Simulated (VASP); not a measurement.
BaTe, 2 atoms in the cell. Symmetry: Fm-3m, No. 225, cubic system. Conventional cell: a = 6.866 Å, b = 6.866 Å, c = 6.866 Å, α = 90.00°, β = 90.00°, γ = 90.00°. Within 4.5 Å of Ba (site symmetry m-3m) lie 6 Te at 3.43 Å. Te (site symmetry m-3m) has 6 Ba at 3.43 Å within 4.5 Å. 

```yaml
Program: VASP 6.6.1
Task: single point
Functional: LDA
Potentials_or_basis: VASP PAW LDA potentials, release 64 (Ba_sv, Te)
Cutoff: 520 eV
k_mesh: 6 × 6 × 6
Occupations: fermi-dirac, width 0.02 eV
Spin: no spin polarisation
Dipole_correction: no
Further_INCAR_settings: ALGO = Normal; EDIFF = 1e-07; NBANDS = 15
```

Potentials or basis: VASP PAW LDA potentials, release 64 (Ba_sv, Te).

Command:

```sh
$ cat potpaw_LDA.64/Ba_sv/POTCAR potpaw_LDA.64/Te/POTCAR > POTCAR
$ mpirun -np 1 vasp_std > vasp.out
```

Hardware: 1 thread of AMD EPYC 7R13 Processor (Zen 3), with other jobs on the host.

Problem. Estimate the wall time of this run.

Solution. It took 20 s on 1 thread of AMD EPYC 7R13 Processor (Zen 3), with other jobs on the host, peak memory 0.15 GiB. Counts: scf iterations 13, k points 16.
